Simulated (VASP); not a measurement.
The system is SiO2, a slab with vacuum.

```
Si O
1.0
     2.67210    0.00000    0.00000
    -1.33605    2.31410    0.00000
     0.00000    0.00000   27.82884
Si O
1 2
Direct
  0.00000 0.00000 0.32341
  0.33333 0.66667 0.35584
  0.66667 0.33333 0.29097
```

Base run:

| Property | Result |
| --- | --- |
| Program | VASP 6.6.1 |
| Functional | PBE |
| Potentials or basis | VASP PAW PBE potentials, release 64 (Si, O) |
| Cutoff | 520 eV |
| k mesh | 9 × 9 × 1 |
| Occupations | gaussian, width 0.01 eV |
| Spin | no spin polarisation |

Its results: band gap on the k mesh 6.98 eV (least direct gap 7.57 eV); largest force 0.592 eV/Å.

Question: The run is repeated on the same cell with these changes: functional from PBE to r2SCAN; cutoff from 520 eV to 580 eV; further incar settings from ALGO = Normal; EDIFF = 1e-06; NBANDS = 15; NELMDL = -8 to ALGO = Normal; EDIFF = 1e-06; NBANDS = 15. What comes out?

Answer: Band gap on the k mesh 7.94 eV (least direct gap 8.53 eV); largest force 0.016 eV/Å.

Caveats: the PAW data sets were made with another functional, which shifts forces and pressure a little (at least some runs).

A k mesh can miss the band edges.

Wall times with 3 atoms in the input: PBE single point, 46 s on one MPI rank of Intel Xeon (Emerald Rapids); r2SCAN single point, 4.7 min on one MPI rank of Intel Xeon 8481C. Launch command: `mpirun -np 1 vasp_std > vasp.out`. Each time covers all that its run computed. The hosts were shared, so the times are rough.
